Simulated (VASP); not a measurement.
# Co (Fd-3m) in VASP: a series of runs, part 2 of 3

VASP 6.6.1. The steps go on from the part before.

## Step 3: Single point, r2SCAN, collinear spin, ferromagnetic start (15.31 Å³/atom)

This run uses another cell than the first one, of 15.31 Å³/atom.

POSCAR

```
Co
1.0
    0.0000000000      2.4832771609      2.4832771609
    2.4832771609      0.0000000000      2.4832771609
    2.4832771609      2.4832771609      0.0000000000
Co
2
Direct
    0.1250000000      0.1250000000      0.1250000000
    0.8750000000      0.8750000000      0.8750000000
```

INCAR.step1

```
SYSTEM = Co
PREC = Accurate
ENCUT = 520
ISMEAR = -1
SIGMA = 0.05
LREAL = .FALSE.
LASPH = .TRUE.
NELM = 150
ISPIN = 2
MAGMOM = 1.917 1.917
LMAXMIX = 4
NBANDS = 20
GGA = PE
ALGO = Normal
EDIFF = 1E-4
LWAVE = .TRUE.
LCHARG = .FALSE.
```

INCAR.step2

```
SYSTEM = Co
PREC = Accurate
ENCUT = 520
EDIFF = 1E-7
ISMEAR = -1
SIGMA = 0.05
LREAL = .FALSE.
LASPH = .TRUE.
NELM = 150
ALGO = Normal
ISIF = 2
LWAVE = .FALSE.
LCHARG = .FALSE.
ISPIN = 2
MAGMOM = 1.917 1.917
LORBIT = 11
LMAXMIX = 4
METAGGA = R2SCAN
LMIXTAU = .TRUE.
NBANDS = 20
ISTART = 1
```

KPOINTS

```
Automatic mesh
0
G
  12 12 12
  0 0 0
```

Potentials or basis: VASP PAW PBE potentials, release 64 (Co).

On the command line:

```console
cat potpaw_PBE.64/Co/POTCAR > POTCAR
cp INCAR.step1 INCAR
mpirun -np 1 vasp_std > vasp.out
cp INCAR.step2 INCAR
mpirun -np 1 vasp_std > vasp.out
```

OUTCAR:

```text
SYSTEM = Co
   PREC = Accurate
   ENCUT = 520
   EDIFF = 1E-7
   ISMEAR = -1
   LREAL = .FALSE.
   LASPH = .TRUE.
   NELM = 150
   ISIF = 2
   ISPIN = 2
   LORBIT = 11
   METAGGA = R2SCAN
   ISTART = 1

 ion  position               nearest neighbor table
   1  0.125  0.125  0.125-   2 2.15   2 2.15   2 2.15   2 2.15
   2  0.875  0.875  0.875-   1 2.15   1 2.15   1 2.15   1 2.15

  LATTYP: Found a face centered cubic cell.
 ALAT       =     4.9665543218

  Lattice vectors:

 A1 = (   0.0000000000,   2.4832771609,   2.4832771609)
 A2 = (   2.4832771609,   0.0000000000,   2.4832771609)
 A3 = (   2.4832771609,   2.4832771609,   0.0000000000)

Analysis of symmetry for initial positions (statically):
=====================================================================
 Subroutine PRICEL returns:
 Original cell was already a primitive cell.

 Routine SETGRP: Setting up the symmetry group for a
 face centered cubic supercell.

 Subroutine GETGRP returns: Found 48 space group operations
 (whereof 12 operations were pure point group operations)
 out of a pool of 48 trial point group operations.

The static configuration has the point symmetry D_3d.
 The point group associated with its full space group is O_h .

Analysis of symmetry for dynamics (positions and initial velocities):
=====================================================================
 Subroutine PRICEL returns:
 Original cell was already a primitive cell.

 Routine SETGRP: Setting up the symmetry group for a
 face centered cubic supercell.

 Subroutine GETGRP returns: Found 48 space group operations
 (whereof 12 operations were pure point group operations)
 out of a pool of 48 trial point group operations.

The dynamic configuration has the point symmetry D_3d.
 The point group associated with its full space group is O_h .

Analysis of structural, dynamic, and magnetic symmetry:
[... 154 lines left out ...]
  ext. energy  EPLUGINS =         0.00000000
  ---------------------------------------------------
  free energy    TOTEN  =       -23.77543970 eV

  energy without entropy =      -23.76170810  energy(sigma->0) =      -23.76857390

 E-fermi :   6.0823     XC(G=0): -12.0025

 val. band max:        6.0796646370   @ k =  -0.4167   0.4167   0.0000
 cond. band min:       6.1072068473   @ k =  -0.3333   0.3333   0.1667
 fundamental gap:      0.0275422103
 Fermi energy:         6.0822959260

 spin component 1

 k-point     1 :       0.0000    0.0000    0.0000
  band No.  band energies     occupation
      1      -1.0548      1.00000
      2       1.7609      1.00000
      3       1.7609      1.00000
      4       2.0754      1.00000
      5       2.0755      1.00000
      6       2.0755      1.00000
[... 541 lines left out ...]
     19      26.5893      0.00000
     20      26.8673      0.00000

 [... further k-points ...]

 spin component 2

 k-point     1 :       0.0000    0.0000    0.0000
  band No.  band energies     occupation
      1      -1.2001      1.00000
      2       3.9469      1.00000
      3       3.9471      1.00000
      4       3.9471      1.00000
      5       4.2309      1.00000
      6       4.2310      1.00000
[... 541 lines left out ...]
     19      27.2369      0.00000
     20      27.4257      0.00000

 [... further k-points ...]

------------------------ aborting loop because EDIFF is reached ----------------------------------------

  FORCE on cell =-STRESS in cart. coord.  units (eV):
  Direction    XX          YY          ZZ          XY          YZ          ZX
  --------------------------------------------------------------------------------------
  -------------------------------------------------------------------------------------
  Total        0.8270243      0.8270243      0.8270243      0.0000000      0.0000000      0.0000000
  in kB       43.2636637     43.2636637     43.2636637      0.0000000      0.0000000      0.0000000
  external PRESSURE =      43.2636637 kB  Pullay stress =       0.0000000 kB

 VOLUME and BASIS-vectors are now :
 -----------------------------------------------------------------------------
  energy-cutoff  :      520.00
  volume of cell :       30.63
      direct lattice vectors                 reciprocal lattice vectors
     0.000000000  2.483277161  2.483277161    -0.201346836  0.201346836  0.201346836
     2.483277161  0.000000000  2.483277161     0.201346836 -0.201346836  0.201346836
     2.483277161  2.483277161  0.000000000     0.201346836  0.201346836 -0.201346836

 POSITION                                       TOTAL-FORCE (eV/Angst)
 -----------------------------------------------------------------------------------
      0.62082      0.62082      0.62082         0.000000      0.000000      0.000000
      4.34574      4.34574      4.34574        -0.000000     -0.000000     -0.000000
 -----------------------------------------------------------------------------------
    total drift:                                0.000000      0.000000     -0.000000

  FREE ENERGIE OF THE ION-ELECTRON SYSTEM (eV)
  ---------------------------------------------------
  free  energy   TOTEN  =       -23.7754396958 eV

  energy  without entropy=      -23.7617081036  energy(sigma->0) =      -23.76857390

 total charge

# of ion       s       p       d       tot
------------------------------------------
    1        0.580   0.413   7.329   8.322
    2        0.580   0.413   7.329   8.322
--------------------------------------------------
tot          1.159   0.826  14.658  16.643

 magnetization (x)

# of ion       s       p       d       tot
------------------------------------------
    1       -0.042  -0.037   1.889   1.810
    2       -0.042  -0.037   1.889   1.810
--------------------------------------------------
tot         -0.084  -0.074   3.779   3.621
```

OUTCAR.step1:

```text
SYSTEM = Co
   PREC = Accurate
   ENCUT = 520
   ISMEAR = -1
   LREAL = .FALSE.
   LASPH = .TRUE.
[... 1349 lines left out ...]
      0.62082      0.62082      0.62082        -0.000000      0.000000      0.000000
      4.34574      4.34574      4.34574         0.000000     -0.000000     -0.000000
 -----------------------------------------------------------------------------------
    total drift:                                0.000000      0.000000     -0.000000

  FREE ENERGIE OF THE ION-ELECTRON SYSTEM (eV)
  ---------------------------------------------------
  free  energy   TOTEN  =       -11.4793923206 eV

  energy  without entropy=      -11.4609531965  energy(sigma->0) =      -11.47017276
```

Wall time 6.9 min (1 thread of Intel Xeon Platinum 8259CL at 2.50GHz (Skylake/Cascade Lake), shared host); peak memory 0.22 GiB.

What came out:

```yaml
Free_energy: -23.7754 eV
Pressure: 4.3 GPa
Net_moment: 3.62 μB per cell
Site_moments: Co +1.81 μB
Valence_electrons_inside_the_program's_atomic_spheres: Co 8.32
```

Levels at points of the mesh, in eV from the Fermi level:
Spin up:
| k point | band 8 | band 9 | band 10 | band 11 | band 12 | band 13 | band 14 | band 15 |
| --- | --- | --- | --- | --- | --- | --- | --- | --- |
| (0.00, 0.00, 0.00) | -2.28 | -2.28 | -1.35 | -1.35 | 13.05 | 13.05 | 13.05 | 13.30 |
| (0.50, 0.00, 0.00) | -2.09 | -1.71 | -1.34 | -1.34 | 0.41 | 9.51 | 9.51 | 12.89 |
| (0.50, 0.50, 0.00) | -2.79 | -1.15 | -1.15 | 1.02 | 1.02 | 4.79 | 4.79 | 10.18 |
Spin down:
```
           k point  band 5  band 6  band 7  band 8  band 9  band 10
(0.00, 0.00, 0.00)   -1.85   -1.85    0.03    0.03    0.03     1.84
(0.50, 0.00, 0.00)   -1.80   -1.80   -1.58    0.77    0.77     1.37
(0.50, 0.50, 0.00)   -1.79   -1.79    0.05    0.05    1.51     1.51
```

Caveat: the cell stands under pressure; the PAW data sets were made with another functional, which shifts forces and pressure a little.

[end of part 2 of 3]
